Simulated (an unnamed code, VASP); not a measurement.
**One calculation of Rb3Sn, two programs**

INCAR

```
ALGO = Normal
EDIFF = 1E-6
ENCUT = 520
GGA = PE
ISIF = 2
ISMEAR = 0
LASPH = T
LCHARG = F
LREAL = F
LWAVE = F
NBANDS = 28
NELM = 100
PREC = Accurate
SIGMA = 0.1
```

KPOINTS

```
k-points
0
Gamma
  5 5 5
```

File POSCAR:

```
Rb3Sn
1.0
    0.0000000000      4.6585840000      4.6585840000
    4.6585840000      0.0000000000      4.6585840000
    4.6585840000      4.6585840000      0.0000000000
Rb Sn
3 1
Direct
    0.2478534250      0.2521465750      0.2478534250
    0.7500000000      0.7500000000      0.7500000000
    0.5000000000      0.5000000000      0.5000000000
    0.0000000000      0.0000000000      0.0000000000
```

Input for the unnamed code:

```yaml
crystal:
  lattice:
    - [0.0, 4.658584, 4.658584]
    - [4.658584, 0.0, 4.658584]
    - [4.658584, 4.658584, 0.0]
  atoms:
    - { symbol: Rb, position: [0.2478534249892242, 0.2521465750107758, 0.2478534249892242] }
    - { symbol: Rb, position: [0.75, 0.75, 0.75] }
    - { symbol: Rb, position: [0.5, 0.5, 0.5] }
    - { symbol: Sn, position: [0.0, 0.0, 0.0] }
basis:
  ecutwfc: 450.0
kpoints:
  mp_grid:
    grid: [5, 5, 5]
hamiltonian:
  xc: pbe
scf:
  occupations:
    method: gaussian
output:
  forces: true
```

Alike in both runs: task single point; functional PBE; k mesh 5 × 5 × 5; no spin polarisation.

|  | VASP | unnamed code |
| --- | --- | --- |
| version | VASP 6.6.1 | unnamed code |
| potentials or method | VASP PAW PBE potentials, release 64 (Rb_sv, Sn_d), cutoff 520 eV | plane waves, PAW |
| occupations | gaussian, width 0.1 eV | gaussian |
| valence electrons in the cell | 41 | 41 |

|  | VASP | unnamed code | unnamed code less VASP |
| --- | --- | --- | --- |
| rms of the force components (eV/Å) | 0.007 | 0.007 | 0.0000 |

Atom by atom the forces differ by 0.000 eV/Å (rms over components).

Time and hardware:

|  | unnamed code | VASP |
| --- | --- | --- |
| wall time | 10 s | not given |
| run on | 1 thread | 1 core |
| processor | Arm Neoverse V1 | Intel Xeon Platinum 8488C (Sapphire Rapids) |
| launch command | not recorded | `mpirun -np 1 vasp_std > vasp.out` |

Each run was timed once on a shared host, so it is rough. A time includes anything else that the run computed. The unnamed code was a development build.
